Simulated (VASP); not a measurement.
# RbTl2N (Cmmm) in VASP: single point with PBE

Aim: the single point of RbTl2N with PBE.

All numbers are computed with VASP 6.6.1; they aren't measurements. Logs are shortened: lines on timing, memory, paths and dates and some standing lists are left out, and cuts for length are marked.

### 1 The cell of the first run

The structure is orthorhombic, space group Cmmm (No. 65). The conventional cell has a = 6.280 Å, b = 6.576 Å, c = 7.143 Å, α = 90.00°, β = 90.00°, γ = 90.00°. Rb (site symmetry mmm) has 4 N at 3.14 to 3.29 Å and 8 Tl at 3.80 to 3.92 Å within 4.1 Å. Tl (site symmetry mm2) has 1 N at 2.13 Å and 1 Tl at 2.88 Å within 2.9 Å. N (site symmetry mmm) has 2 Tl at 2.13 Å within 2.8 Å.

The cell was generated, and may not be a known phase.

### 2 Single point, PBE

Input file INCAR:

```
PREC = Accurate
ENCUT = 600
EDIFF = 1E-6
ISMEAR = 0
SIGMA = 0.15
LREAL = F
LASPH = T
NELM = 120
ALGO = Normal
ISIF = 2
LWAVE = F
LCHARG = F
GGA = PE
NBANDS = 28
GGA_COMPAT = F
```

Input file KPOINTS:

```
Automatic mesh
0
Gamma
  3 3 2
```

Input file POSCAR:

```
RbTl2N
1.0
    3.1400625731     -3.2880012255      0.0000000000
    3.1400625731      3.2880012255      0.0000000000
    0.0000000000      0.0000000000      7.1432152178
Rb Tl N
1 2 1
Direct
    0.0000000000      0.0000000000      0.0000000000
    0.5000000000      0.5000000000      0.7013106662
    0.5000000000      0.5000000000      0.2986893338
    0.5000000000      0.5000000000      0.0000000000
```

Potentials or basis: VASP PAW PBE potentials, release 64 (Rb_sv, Tl_d, N).

The run is started by

```bash
cat potpaw_PBE.64/Rb_sv/POTCAR potpaw_PBE.64/Tl_d/POTCAR potpaw_PBE.64/N/POTCAR > POTCAR
mpirun -np 1 vasp_std > vasp.out
```

OUTCAR:

```text
PREC = Accurate
   ENCUT = 600
   EDIFF = 1E-6
   ISMEAR = 0
   LREAL = F
   LASPH = T
   NELM = 120
   ISIF = 2
   GGA = PE

 ion  position               nearest neighbor table
   1  0.000  0.000  0.000-   4 3.14   4 3.14   4 3.29   4 3.29   2 3.80   2 3.80   3 3.80   3 3.80
                             3 3.92   2 3.92   2 3.92   3 3.92
   2  0.500  0.500  0.701-   4 2.13   3 2.88   1 3.80   1 3.80   1 3.92   1 3.92
   3  0.500  0.500  0.299-   4 2.13   2 2.88   1 3.80   1 3.80   1 3.92   1 3.92
   4  0.500  0.500  0.000-   2 2.13   3 2.13   1 3.14   1 3.14   1 3.29   1 3.29

  LATTYP: Found a base centered orthorhombic cell.
 ALAT       =     6.2801251462
 B/A-ratio  =     1.0471132816
 C/A-ratio  =     1.1374319861

  Lattice vectors:

 A1 = (   3.1400625731,  -3.2880012255,   0.0000000000)
 A2 = (   3.1400625731,   3.2880012255,   0.0000000000)
 A3 = (   0.0000000000,   0.0000000000,   7.1432152178)

Analysis of symmetry for initial positions (statically):
=====================================================================
 Subroutine PRICEL returns:
 Original cell was already a primitive cell.

 Routine SETGRP: Setting up the symmetry group for a
 base centered orthorhombic supercell.

 Subroutine GETGRP returns: Found  8 space group operations
 (whereof  8 operations were pure point group operations)
 out of a pool of  8 trial point group operations.

The static configuration has the point symmetry D_2h.

Analysis of symmetry for dynamics (positions and initial velocities):
=====================================================================
 Subroutine PRICEL returns:
 Original cell was already a primitive cell.

 Routine SETGRP: Setting up the symmetry group for a
 base centered orthorhombic supercell.

 Subroutine GETGRP returns: Found  8 space group operations
 (whereof  8 operations were pure point group operations)
 out of a pool of  8 trial point group operations.

The dynamic configuration has the point symmetry D_2h.

 Subroutine INISYM returns: Found  8 space group operations
 (whereof  8 operations are pure point group operations),
 and found     1 'primitive' translations

----------------------------------------------------------------------------------------

                                     Primitive cell

  volume of cell :     147.5007

[... 73 lines left out ...]
   ENCUT  =  600.0 eV  44.10 Ry    6.64 a.u.   9.08  9.08 14.27*2*pi/ulx,y,z
   NELM   =    120;   NELMIN=  2; NELMDL= -5     # of ELM steps
   EDIFF  = 0.1E-05   stopping-criterion for ELM
   LREAL  =      F    real-space projection
   EDIFFG = 0.1E-04   stopping-criterion for IOM
   NSW    =      0    number of steps for IOM
   IBRION =     -1    ionic relax: 0-MD 1-quasi-New 2-CG
   NFREE  =      0    steps in history (QN), initial steepest desc. (CG)
   ISIF   =      2    stress and relaxation
   ISYM   =      2    0-nonsym 1-usesym 2-fastsym
   POTIM  = 0.5000    time-step for ionic-motion
   TEBEG  =    0.0;   TEEND  =   0.0 temperature during run
   PSTRESS=    0.0 pullay stress
   NELECT =      40.0000    total number of electrons
   NUPDOWN=      -1.0000    fix difference up-down
   EMIN   =  10.00;   EMAX   =-10.00  energy-range for DOS
   EFERMI =   0.00;   METHOD = LEGACY
   ISMEAR =     0;   SIGMA  =   0.15  broadening in eV -4-tet -1-fermi 0-gaus
   EFERMI_NEDOS =   21; number of points for ismear=-14 and -15
   IALGO  =     38    algorithm
   IMIX   =      4    mixing-type and parameters
     AMIX     =   0.40;   BMIX     =  1.00
     AMIX_MAG =   1.60;   BMIX_MAG =  1.00
  volume/ion in A,a.u.               =      36.88       248.85
  Fermi-wavevector in a.u.,A,eV,Ry     =   1.059653  2.002453 15.277486  1.122864
  Thomas-Fermi vector in A             =   2.195006
   LORBIT       =      0    0 simple, 1 ext, 2 COOP (PROOUT), +10 PAW based schemes
   GGA     = PE    functional components
   LHFCALC =     F    Hartree Fock is set to
   AEXX    =    0.0000 exact exchange contribution
   IVDW    =     0    specifies the selected vdW correction
   LEPSILON=     F    determine dielectric tensor
   LRPA    =     F    only Hartree local field effects (RPA)
 non-spin polarized calculation
 Gauss-broadening in eV      SIGMA  =   0.15
  energy-cutoff  :      600.00
  volume of cell :      147.50
 maximum number of plane-waves:      4944
   NGX = 19   NGY = 19   NGZ = 29

 number of electron      40.0000013 magnetization

 Free energy of the ion-electron system (eV)
  ---------------------------------------------------
  ext. energy  EPLUGINS =         0.00000000
  ---------------------------------------------------
  free energy    TOTEN  =       -11.76648926 eV

  energy without entropy =      -11.73231125  energy(sigma->0) =      -11.74940025

 E-fermi :   2.1764     XC(G=0):  -7.6800

 val. band max:        2.1544543158   @ k =   0.3333   0.3333   0.5000
 cond. band min:       2.1822872127   @ k =  -0.3333   0.3333   0.5000
 fundamental gap:      0.0278328969
 Fermi energy:         2.1763620841

 k-point     1 :       0.0000    0.0000    0.0000
  band No.  band energies     occupation
      1     -24.9911      2.00000
      2     -12.3088      2.00000
      3      -9.6956      2.00000
      4      -9.6540      2.00000
      5      -9.5306      2.00000
      6      -9.4913      2.00000
[... 237 lines left out ...]
     27       8.0821      0.00000
     28       8.4868      0.00000

------------------------ aborting loop because EDIFF is reached ----------------------------------------

  FORCE on cell =-STRESS in cart. coord.  units (eV):
  Direction    XX          YY          ZZ          XY          YZ          ZX
  --------------------------------------------------------------------------------------
  -------------------------------------------------------------------------------------
  Total        0.6986678     -0.0202804      0.1295239      0.0000000      0.0000000      0.0000000
  in kB        7.5890479     -0.2202889      1.4069111      0.0000000      0.0000000      0.0000000
  external PRESSURE =       2.9252234 kB  Pullay stress =       0.0000000 kB

 VOLUME and BASIS-vectors are now :
 -----------------------------------------------------------------------------
  energy-cutoff  :      600.00
  volume of cell :      147.50
      direct lattice vectors                 reciprocal lattice vectors
     3.140062573 -3.288001225  0.000000000     0.159232496 -0.152068070  0.000000000
     3.140062573  3.288001225  0.000000000     0.159232496  0.152068070  0.000000000
     0.000000000  0.000000000  7.143215218     0.000000000  0.000000000  0.139992982

 POSITION                                       TOTAL-FORCE (eV/Angst)
 -----------------------------------------------------------------------------------
      0.00000      0.00000      0.00000        -0.000000     -0.000000      0.000000
      3.14006      0.00000      5.00961         0.000000     -0.000000     -0.018154
      3.14006      0.00000      2.13360         0.000000     -0.000000      0.018154
      3.14006      0.00000      0.00000        -0.000000      0.000000      0.000000
 -----------------------------------------------------------------------------------
    total drift:                                0.000000      0.000000     -0.000000

  FREE ENERGIE OF THE ION-ELECTRON SYSTEM (eV)
  ---------------------------------------------------
  free  energy   TOTEN  =       -11.7664892570 eV

  energy  without entropy=      -11.7323112480  energy(sigma->0) =      -11.74940025
```

OSZICAR:

```text
N       E                     dE             d eps       ncg     rms          rms(c)
DAV:   1     0.244470107619E+03    0.24447E+03   -0.21270E+04   448   0.142E+03
DAV:   2     0.573683285072E+00   -0.24390E+03   -0.23540E+03   540   0.286E+02
DAV:   3    -0.158500320548E+02   -0.16424E+02   -0.15852E+02   596   0.609E+01
DAV:   4    -0.162806869509E+02   -0.43065E+00   -0.42984E+00   580   0.937E+00
DAV:   5    -0.162897359686E+02   -0.90490E-02   -0.90474E-02   560   0.134E+00    0.165E+01
DAV:   6    -0.139516853993E+02    0.23381E+01   -0.66617E+01   568   0.279E+01    0.118E+01
DAV:   7    -0.118809229402E+02    0.20708E+01   -0.20401E+01   524   0.118E+01    0.447E+00
DAV:   8    -0.118380411841E+02    0.42882E-01   -0.11709E+00   468   0.456E+00    0.248E+00
DAV:   9    -0.117714248181E+02    0.66616E-01   -0.28088E-01   560   0.245E+00    0.874E-01
DAV:  10    -0.117660990891E+02    0.53257E-02   -0.38315E-02   516   0.102E+00    0.208E-01
DAV:  11    -0.117662865486E+02   -0.18746E-03   -0.42456E-03   476   0.402E-01    0.910E-02
DAV:  12    -0.117663805635E+02   -0.94015E-04   -0.90641E-04   520   0.129E-01    0.458E-02
DAV:  13    -0.117664724906E+02   -0.91927E-04   -0.14075E-04   524   0.535E-02    0.109E-02
DAV:  14    -0.117664844763E+02   -0.11986E-04   -0.19044E-05   556   0.199E-02    0.729E-03
DAV:  15    -0.117664888810E+02   -0.44047E-05   -0.83929E-06   408   0.129E-02    0.364E-03
DAV:  16    -0.117664892570E+02   -0.37596E-06   -0.12233E-06   404   0.492E-03
   1 F= -.11766489E+02 E0= -.11749400E+02  d E =-.341780E-01
```

stdout:

```text
POSCAR found type information on POSCAR RbTlN
 POSCAR found :  3 types and       4 ions
 scaLAPACK will be used
 LDA part: xc-table for (Slater+PW92), standard interpolation
 POSCAR, INCAR and KPOINTS ok, starting setup
 FFT: planning ... GRIDC
 FFT: planning ... GRID_SOFT
 FFT: planning ... GRID
 WAVECAR not read
 entering main loop
```

Wall time 38 s (1 thread of Intel Xeon 8481C, shared host); peak memory 0.28 GiB.

What came out:

```yaml
Free_energy: -11.7665 eV
Pressure: 0.3 GPa
Largest_force: 0.018 eV/Å
Band_gap_on_the_k_mesh: zero (bands 20 and 21 overlap by 1.10 eV)
```

Forces on the atoms (eV/Å):
```
Rb   0.000  0.000  0.000
Tl   0.000  0.000 -0.018
Tl   0.000  0.000  0.018
N    0.000  0.000  0.000
```

Stress tensor (GPa, compression positive):
```
 0.76  0.00  0.00
 0.00 -0.02  0.00
 0.00  0.00  0.14
```

Caveat: the k points lie up to 0.46 Å⁻¹ apart, too coarse for converged energies and pressures of a metal; spin-orbit coupling is left out, which moves the levels of the heavy elements.

The gap in the log of VASP goes by the Fermi energy; the results here count the filled bands.